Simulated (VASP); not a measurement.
# RbCdCO3F (P-6m2) in VASP: single point with r2SCAN

Aim: the single point of RbCdCO3F with r2SCAN.

Everything below comes from runs of VASP 6.6.1. Logs are shortened: lines on timing, memory, paths and dates and some standing lists are left out, and cuts for length are marked.

## 1. The cell of the first run

It takes space group P-6m2 (No. 187, hexagonal). The conventional cell has a = 5.084 Å, b = 5.084 Å, c = 4.563 Å, α = 90.00°, β = 90.00°, γ = 120.00°. Rb (site symmetry -6m2) has 6 O at 2.82 Å and 3 F at 2.94 Å and 6 Cd at 3.72 Å and 6 C at 3.72 Å within 3.8 Å. Cd (site symmetry -6m2) has 2 F at 2.28 Å and 6 O at 2.55 Å and 3 C at 2.94 Å within 3.0 Å. C (site symmetry -6m2) has 3 O at 1.28 Å within 1.7 Å. O (site symmetry mm2) has 1 C at 1.28 Å within 1.7 Å. Within 3.0 Å of F (site symmetry -6m2) lie 2 Cd at 2.28 Å and 3 Rb at 2.94 Å.

## 2. Single point, r2SCAN

Input file POSCAR:

```
RbCdCO3F
1.0
    5.0840843193      0.0000000000      0.0000000000
   -2.5420421596      4.4029461755      0.0000000000
    0.0000000000      0.0000000000      4.5631897963
Rb Cd C O F
1 1 1 3 1
Direct
    0.0000000000      0.0000000000      0.0000000000
    0.6666666667      0.3333333333      0.5000000000
    0.3333333333      0.6666666667      0.5000000000
    0.1877228816      0.3754457631      0.5000000000
    0.1877228816      0.8122771184      0.5000000000
    0.6245542369      0.8122771184      0.5000000000
    0.6666666667      0.3333333333      0.0000000000
```

Input file INCAR.step1:

```
SYSTEM = RbCdCO3F
  PREC = Accurate
  ENCUT = 520
  ISMEAR = 0
  SIGMA = 0.02
  LREAL = .FALSE.
  LASPH = .TRUE.
  NELM = 80
  NBANDS = 34
  GGA = PE
  ALGO = Normal
  EDIFF = 1E-4
  LWAVE = .TRUE.
  LCHARG = .FALSE.
```

Input file INCAR.step2:

```
SYSTEM = RbCdCO3F
  PREC = Accurate
  ENCUT = 520
  EDIFF = 1E-6
  ISMEAR = 0
  SIGMA = 0.02
  LREAL = .FALSE.
  LASPH = .TRUE.
  NELM = 80
  ALGO = Normal
  ISIF = 2
  LWAVE = .FALSE.
  LCHARG = .FALSE.
  METAGGA = R2SCAN
  LMIXTAU = .TRUE.
  NBANDS = 34
  ISTART = 1
```

Input file KPOINTS:

```
regular mesh
0
G
  6 6 6
  0 0 0
```

Potentials or basis: VASP PAW PBE potentials, release 64 (Rb_sv, Cd, C, O, F).

Run with:

```console
$ cat potpaw_PBE.64/Rb_sv/POTCAR potpaw_PBE.64/Cd/POTCAR potpaw_PBE.64/C/POTCAR potpaw_PBE.64/O/POTCAR potpaw_PBE.64/F/POTCAR > POTCAR
$ cp INCAR.step1 INCAR
$ mpirun -np 1 vasp_std > vasp.out
$ cp INCAR.step2 INCAR
$ mpirun -np 1 vasp_std > vasp.out
```

OUTCAR:

```text
SYSTEM = RbCdCO3F
   PREC = Accurate
   ENCUT = 520
   EDIFF = 1E-6
   ISMEAR = 0
   LREAL = .FALSE.
   LASPH = .TRUE.
   NELM = 80
   ISIF = 2
   METAGGA = R2SCAN
   ISTART = 1

 ion  position               nearest neighbor table
   1  0.000  0.000  0.000-   4 2.82   4 2.82   6 2.82   6 2.82   5 2.82   5 2.82   7 2.94   7 2.94
                             7 2.94   2 3.72   3 3.72   2 3.72   3 3.72   3 3.72   2 3.72   3 3.72
   2  0.667  0.333  0.500-   7 2.28   7 2.28   6 2.55   6 2.55   4 2.55   4 2.55   5 2.55   5 2.55
                             1 3.72   1 3.72   1 3.72   1 3.72   1 3.72   1 3.72
   3  0.333  0.667  0.500-   5 1.28   4 1.28   6 1.28   1 3.72   1 3.72   1 3.72   1 3.72   1 3.72
                             1 3.72
   4  0.188  0.375  0.500-   3 1.28   2 2.55   2 2.55   1 2.82   1 2.82
   5  0.188  0.812  0.500-   3 1.28   2 2.55   2 2.55   1 2.82   1 2.82
   6  0.625  0.812  0.500-   3 1.28   2 2.55   2 2.55   1 2.82   1 2.82
   7  0.667  0.333  0.000-   2 2.28   2 2.28   1 2.94   1 2.94   1 2.94

  LATTYP: Found a hexagonal cell.
 ALAT       =     5.0840843193
 C/A-ratio  =     0.8975440826

  Lattice vectors:

 A1 = (   5.0840843193,   0.0000000000,   0.0000000000)
 A2 = (  -2.5420421596,   4.4029461755,   0.0000000000)
 A3 = (   0.0000000000,   0.0000000000,   4.5631897963)

Analysis of symmetry for initial positions (statically):
=====================================================================
 Subroutine PRICEL returns:
 Original cell was already a primitive cell.

 Routine SETGRP: Setting up the symmetry group for a
 hexagonal supercell.

 Subroutine GETGRP returns: Found 12 space group operations
 (whereof 12 operations were pure point group operations)
 out of a pool of 24 trial point group operations.

The static configuration has the point symmetry D_3h.

Analysis of symmetry for dynamics (positions and initial velocities):
=====================================================================
 Subroutine PRICEL returns:
 Original cell was already a primitive cell.

 Routine SETGRP: Setting up the symmetry group for a
 hexagonal supercell.

 Subroutine GETGRP returns: Found 12 space group operations
 (whereof 12 operations were pure point group operations)
 out of a pool of 24 trial point group operations.

The dynamic configuration has the point symmetry D_3h.

 Subroutine INISYM returns: Found 12 space group operations
[... 110 lines left out ...]
   NSW    =      0    number of steps for IOM
   IBRION =     -1    ionic relax: 0-MD 1-quasi-New 2-CG
   NFREE  =      0    steps in history (QN), initial steepest desc. (CG)
   ISIF   =      2    stress and relaxation
   ISYM   =      2    0-nonsym 1-usesym 2-fastsym
   POTIM  = 0.5000    time-step for ionic-motion
   TEBEG  =    0.0;   TEEND  =   0.0 temperature during run
   PSTRESS=    0.0 pullay stress
   NELECT =      50.0000    total number of electrons
   NUPDOWN=      -1.0000    fix difference up-down
   EMIN   =  10.00;   EMAX   =-10.00  energy-range for DOS
   EFERMI =   0.00;   METHOD = LEGACY
   ISMEAR =     0;   SIGMA  =   0.02  broadening in eV -4-tet -1-fermi 0-gaus
   EFERMI_NEDOS =   21; number of points for ismear=-14 and -15
   IALGO  =     38    algorithm
   IMIX   =      4    mixing-type and parameters
     AMIX     =   0.40;   BMIX     =  1.00
     AMIX_MAG =   1.60;   BMIX_MAG =  1.00
  volume/ion in A,a.u.               =      14.59        98.47
  Fermi-wavevector in a.u.,A,eV,Ry     =   1.290199  2.438122 22.648432  1.664613
  Thomas-Fermi vector in A             =   2.422045
   LORBIT       =      0    0 simple, 1 ext, 2 COOP (PROOUT), +10 PAW based schemes
   METAGGA = R2SCAN    functional components
   LHFCALC =     F    Hartree Fock is set to
   AEXX    =    0.0000 exact exchange contribution
   IVDW    =     0    specifies the selected vdW correction
   LEPSILON=     F    determine dielectric tensor
   LRPA    =     F    only Hartree local field effects (RPA)
 non-spin polarized calculation
 Gauss-broadening in eV      SIGMA  =   0.02
  energy-cutoff  :      520.00
  volume of cell :      102.15
 maximum number of plane-waves:      2825
 NGX is ok and might be reduce to    40
   NGX = 19   NGY = 19   NGZ = 17

 number of electron      50.0000017 magnetization

 Free energy of the ion-electron system (eV)
  ---------------------------------------------------
  ext. energy  EPLUGINS =         0.00000000
  ---------------------------------------------------
  free energy    TOTEN  =       -78.02064688 eV

  energy without entropy =      -78.02064688  energy(sigma->0) =      -78.02064688

 E-fermi :  -0.0660     XC(G=0): -10.0306

 val. band max:       -0.2427686840   @ k =   0.0000   0.0000   0.5000
 cond. band min:       2.1551666394   @ k =   0.0000   0.0000   0.0000
 fundamental gap:      2.3979353234
 Fermi energy:        -0.0659817788

 k-point     1 :       0.0000    0.0000    0.0000
  band No.  band energies     occupation
      1     -25.0531      2.00000
      2     -23.3097      2.00000
      3     -22.9956      2.00000
      4     -19.8972      2.00000
      5     -19.8972      2.00000
      6      -8.8061      2.00000
[... 877 lines left out ...]
     33      11.0167      0.00000
     34      11.7729      0.00000

 [... further k-points ...]

------------------------ aborting loop because EDIFF is reached ----------------------------------------

  FORCE on cell =-STRESS in cart. coord.  units (eV):
  Direction    XX          YY          ZZ          XY          YZ          ZX
  --------------------------------------------------------------------------------------
  -------------------------------------------------------------------------------------
  Total        0.8687101      0.8687101      0.1910767      0.0000000      0.0000000      0.0000000
  in kB       13.6257620     13.6257620      2.9970471      0.0000000      0.0000000      0.0000000
  external PRESSURE =      10.0828570 kB  Pullay stress =       0.0000000 kB

 VOLUME and BASIS-vectors are now :
 -----------------------------------------------------------------------------
  energy-cutoff  :      520.00
  volume of cell :      102.15
      direct lattice vectors                 reciprocal lattice vectors
     5.084084319  0.000000000  0.000000000     0.196692253  0.113560325  0.000000000
    -2.542042160  4.402946176  0.000000000     0.000000000  0.227120651  0.000000000
     0.000000000  0.000000000  4.563189796     0.000000000  0.000000000  0.219144950

 POSITION                                       TOTAL-FORCE (eV/Angst)
 -----------------------------------------------------------------------------------
      0.00000      0.00000      0.00000        -0.000000      0.000000      0.000000
      2.54204      1.46765      2.28159         0.000000      0.000000      0.000000
     -0.00000      2.93530      2.28159         0.000000      0.000000      0.000000
      0.00000      1.65307      2.28159        -0.000000     -0.361270      0.000000
     -1.11044      3.57641      2.28159        -0.312869      0.180635     -0.000000
      1.11044      3.57641      2.28159         0.312869      0.180635     -0.000000
      2.54204      1.46765      0.00000        -0.000000      0.000000      0.000000
 -----------------------------------------------------------------------------------
    total drift:                               -0.000006      0.000004      0.000000

  FREE ENERGIE OF THE ION-ELECTRON SYSTEM (eV)
  ---------------------------------------------------
  free  energy   TOTEN  =       -78.0206468833 eV

  energy  without entropy=      -78.0206468833  energy(sigma->0) =      -78.02064688
```

Wall time 5.6 min (1 thread of Oxide Virtual Turin-like, shared host); peak memory 0.27 GiB.

What came out:

```
Free energy            : -78.0206 eV
Pressure               : 1.0 GPa
Largest force          : 0.361 eV/Å
Band gap on the k mesh : 2.40 eV
```

Forces in eV/Å, atoms in the order of the input:
```
Rb   0.000  0.000  0.000
Cd   0.000  0.000  0.000
C    0.000  0.000  0.000
O    0.000 -0.361  0.000
O   -0.313  0.181  0.000
O    0.313  0.181  0.000
F    0.000  0.000  0.000
```

Stress tensor (GPa, compression positive):
```
1.36 0.00 0.00
0.00 1.36 0.00
0.00 0.00 0.30
```

Caveat: the PAW data sets were made with another functional, which shifts forces and pressure a little. A k mesh can miss the band edges.
